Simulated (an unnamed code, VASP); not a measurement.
**One calculation of AsP, two programs**

```
CELL_PARAMETERS angstrom
3.25700 0.00000 0.00000
-1.62850 2.82064 0.00000
0.00000 0.00000 28.00000
ATOMIC_POSITIONS crystal
P 0.33333 0.66667 0.53039
As 0.66667 0.33333 0.46961
```

Alike in both runs: task single point; functional PBE; dispersion D3(BJ); k mesh 9 × 9 × 1; occupations gaussian, width 0.02 eV; no spin polarisation.

```csv
,VASP,unnamed code
version,VASP 6.6.1,unnamed code
potentials or method,"VASP PAW PBE potentials, release 64 (P, As), cutoff 400 eV","scalar-relativistic, plane waves, PAW"
valence electrons in the cell,10,20
```

```tsv
	VASP	unnamed code	unnamed code less VASP
gap on the k mesh at the Fermi level (eV)	none	none	-
rms of the force components (eV/Å)	1.697	1.697	+0.0003
```

Atom by atom the forces differ by 0.000 eV/Å (rms over components). A gap of «none» marks a metal or a gap that the smearing closes. VASP's potentials hold 10 valence electrons a cell and the unnamed code's 20, so a difference there can come from the potentials and not from the codes.

Run times:

|  | VASP | unnamed code |
| --- | --- | --- |
| wall time | not given | 3.3 s |
| run on | 1 core | 1 thread |
| processor | Intel Xeon 8259CL | Intel Xeon Platinum 8559C (Emerald Rapids) |
| launch command | `mpirun -np 1 vasp_std > vasp.out` | `dft run input.yaml --threads 1 --pin off --max-ram 3072MiB --backend cpu --events-out ev --progress --plain --runs-dir out` |

Each run was timed once on a host shared with other jobs, which can slow it. A run may also have computed things that aren't shown. The unnamed code was a development build. These times show the scale of the cost.
